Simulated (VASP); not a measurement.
**SrVO3: relaxation of cell and atoms with PBEsol**

The system is SrVO3.

```
O V Sr
1.0
     3.99714    0.00000    0.00000
     0.00000    3.99714    0.00000
     0.00000    0.00000    3.99714
O V Sr
3 1 1
Direct
  0.50000 0.50000 0.00000
  0.00000 0.50000 0.50000
  0.50000 0.00000 0.50000
  0.50000 0.50000 0.50000
  0.00000 0.00000 0.00000
```

```
Program                : VASP 6.6.1
Task                   : relaxation of cell and atoms
Functional             : PBEsol
Potentials or basis    : VASP PAW PBE potentials, release 64 (O, V_sv, Sr_sv)
Cutoff                 : 600 eV
k mesh                 : 5 × 5 × 5
Occupations            : fermi-dirac, width 0.1 eV
Spin                   : no spin polarisation
Dipole correction      : no
Further INCAR settings : ALGO = Normal; EDIFF = 1e-07; IBRION = 2; EDIFFG = -0.01; NSW = 60; ISIF = 3
```

```yaml
Relaxed_volume: 11.12 Å³/atom
Relaxed_cell: a = 3.816 Å, b = 3.816 Å, c = 3.816 Å, α = 90.00°, β = 90.00°, γ = 90.00°
Space_group_after_relaxing_to_0.1_Å: Pm-3m (No. 221)
Energy_gained_by_relaxing: 118.9 meV/atom
Ionic_steps: 6
Pressure_after_relaxing: 0.0 GPa
Band_gap_on_the_k_mesh: zero (an odd number of electrons rules out a gap without spin polarisation)
```

Step by step:
```csv
step,energy change (eV),largest force (eV/Å),pressure (GPa),volume (Å³)
1,0.0000,0.0000,-20.20,63.86
2,-0.1895,0.0000,26.10,50.11
3,-0.5946,0.0000,-0.37,55.68
4,-0.5947,0.0000,0.19,55.52
5,-0.5947,0.0000,-0.16,55.62
6,-0.5947,0.0000,0.00,55.58
```

Final structure:
```
O V Sr
1.0
     3.81621    0.00000    0.00000
     0.00000    3.81621    0.00000
     0.00000    0.00000    3.81621
O V Sr
3 1 1
Direct
  0.50000 0.50000 0.00000
  0.00000 0.50000 0.50000
  0.50000 0.00000 0.50000
  0.50000 0.50000 0.50000
  0.00000 0.00000 0.00000
```

Levels at points of the mesh, in eV from the Fermi level:
| k point | band 17 | band 18 | band 19 | band 20 | band 21 | band 22 | band 23 | band 24 |
| --- | --- | --- | --- | --- | --- | --- | --- | --- |
| (0.00, 0.00, 0.00) | -3.30 | -2.41 | -2.41 | -2.41 | -0.99 | -0.99 | -0.99 | 1.38 |

Run time: 2.6 min on 1 thread of Intel Xeon 8259CL (shared host), peak memory 0.2 GiB.

Caveat: the PAW data sets were made with another functional, which shifts forces and pressure a little; an odd number of electrons without spin polarisation forces a metal; a magnetic or distorted state may lie lower; the run has no spin polarisation; semilocal functionals often make such compounds metallic where correlation or magnetic order opens a gap, which also shifts bond lengths. With open d or f shells a metallic result of PBEsol can be an artefact of self-interaction; +U or a hybrid may open a gap.
